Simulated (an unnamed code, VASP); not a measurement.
**One calculation of GaGe, two programs**

INCAR

```
SYSTEM = GaGe
PREC = Accurate
ENCUT = 500
EDIFF = 1E-6
ISMEAR = -1
SIGMA = 0.0589
LREAL = .False.
LASPH = .True.
NELM = 120
ALGO = Normal
ISIF = 2
LWAVE = .False.
LCHARG = .False.
NBANDS = 20
GGA_COMPAT = .False.
```

File KPOINTS:

```
Automatic mesh
0
Gamma
  6 6 6
  0 0 0
```

File POSCAR:

```
GaGe
1.0
    0.0000000000      2.7607140000      2.7607140000
    2.7607140000      0.0000000000      2.7607140000
    2.7607140000      2.7607140000      0.0000000000
Ga Ge
1 1
Direct
    0.0000000000      0.0000000000      0.0000000000
    0.2500000000      0.2500000000      0.2500000000
```

Input for the unnamed code:

```yaml
crystal:
  lattice:
    - [0.0, 2.760714, 2.760714]
    - [2.760714, 0.0, 2.760714]
    - [2.760714, 2.760714, 0.0]
  atoms:
    - { symbol: Ga, position: [0.0, 0.0, 0.0] }
    - { symbol: Ge, position: [0.25, 0.25, 0.25] }
  symmetry: { tolerance: 0.0003 }
kpoints:
  mp_grid: { grid: [6, 6, 6], shift: [0, 0, 0] }
magnetization:
  spin_polarized: false
scf:
  occupations: { method: fermi_dirac, width: 0.0589 }
hamiltonian:
  pseudopotentials: { kind: paw }
  xc: lda
basis:
  ecutwfc: 420
output:
  forces: true
  stress: true
  eigenvalues: true
  write_density: true
  write_potential: true
  elf: true
  volumetric_format: npy
```

Alike in both runs: task single point; functional LDA; k mesh 6 × 6 × 6; occupations fermi-dirac, width 0.0589 eV; no spin polarisation.

```csv
,VASP,unnamed code
version,VASP 6.6.1,unnamed code
potentials or method,"VASP PAW LDA potentials, release 64 (Ga_d, Ge_d), cutoff 500 eV",PAW plane waves
valence electrons in the cell,27,27
```

|  | VASP | unnamed code | unnamed code less VASP |
| --- | --- | --- | --- |
| gap on the k mesh at the Fermi level (eV) | none | none | - |
| pressure (GPa) | 4.7 | 4.5 | -0.20 |

LDA's correlation is that of Perdew and Zunger in VASP and of Perdew and Wang (1992) in the unnamed code. A gap of «none» marks a metal or a gap that the smearing closes.

How long it took:

- unnamed code: 2 s of wall time on 1 thread of an Arm Neoverse V1, started by `dft run input.yaml --threads 1 --pin off --max-ram 2560MiB --backend cpu --events-out ev --progress --plain --runs-dir out`.

Each run was timed once on a host shared with other jobs, which can slow it. A time includes anything else that the run computed. The unnamed code was a development build. These times show the scale of the cost.
